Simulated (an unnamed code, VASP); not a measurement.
## C: VASP beside the unnamed code

```
C
1.0
     1.21395    0.70088    7.14270
    -1.21395    0.70088    7.14270
     0.00000   -1.40175    7.14270
C
4
Direct
  0.08115 0.08115 0.08115
  0.91885 0.91885 0.91885
  0.25216 0.25216 0.25216
  0.74784 0.74784 0.74784
```

Change from the starting cell: strain -0.015 along x and y, +0.030 along z, atoms carried along.

Alike in both runs: task single point; functional PBE; dispersion D3(BJ); k mesh 18 × 18 × 18; occupations gaussian, width 0.03 eV; no spin polarisation.

```csv
,VASP,unnamed code
version,VASP 6.6.1,unnamed code
potentials or method,"VASP PAW PBE potentials, release 64 (C)","scalar-relativistic, plane waves, PAW"
plane-wave cutoff (eV),520,420
valence electrons in the cell,16,16
```

|  | VASP | unnamed code | unnamed code less VASP |
| --- | --- | --- | --- |
| gap on the k mesh at the Fermi level (eV) | 0.20 | 0.20 | 0.000 |
| least direct gap on the mesh (eV) | 0.20 | 0.20 | 0.000 |
| pressure (GPa) | 13.6 | 13.1 | -0.43 |
| traceless stress, the component that is largest in VASP (GPa) | -14.56 | -14.03 | +0.529 |

How long it took:

|  | VASP | unnamed code |
| --- | --- | --- |
| wall time | not given | 5.4 s |
| run on | 1 core | 2 threads |
| processor | Intel Xeon 8259CL | Intel Xeon at 2.7 GHz |
| launch command | `mpirun -np 1 vasp_std > vasp.out` | `dft run input.yaml --threads 2 --pin off --max-ram 5120MiB --backend cpu --events-out ev --progress --plain --runs-dir out` |

Each run was timed once on a shared host, so it is rough. A time includes anything else that the run computed. The unnamed code was a development build.
